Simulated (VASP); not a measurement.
Crystal: AlFe.

```
CELL_PARAMETERS angstrom
2.91000 0.00000 0.00000
0.00000 2.91000 0.00000
0.00000 0.00000 2.91000
ATOMIC_POSITIONS crystal
Al 0.00000 0.00000 0.00000
Fe 0.50000 0.50000 0.50000
```

Base run:

```yaml
Program: VASP 6.6.1
Functional: PBEsol
Potentials_or_basis: VASP PAW PBE potentials, release 64 (Al, Fe)
Cutoff: 600 eV
k_mesh: 9 × 9 × 9
Occupations: fermi-dirac, width 0.1 eV
Spin: collinear spin, ferromagnetic start
Starting_moments: "[0.0, 2.4] μB"
```

Its results: pressure -10.8 GPa; net moment 0.67 μB per cell; site moments Al -0.02; Fe +0.72 μB.

Question: The run is repeated on the same cell with these changes: k mesh from 9 × 9 × 9 to 5 × 5 × 5. What comes out?

Answer: Pressure -10.0 GPa; net moment 0.87 μB per cell; site moments Al -0.03; Fe +0.92 μB.

Caveats: some runs use coarse meshes; the PAW data sets were made with another functional, which shifts forces and pressure a little; the cell stands under tension (at least some runs).

Of two timed runs behind this (PBEsol single point; inputs of 2 atoms), the shorter needed 8.2 s of wall time and the longer 21 s, on one MPI rank of AMD EPYC 7R13 (Zen 3). Launch command: `mpirun -np 1 vasp_std > vasp.out`. The hosts were shared, so the times are rough.
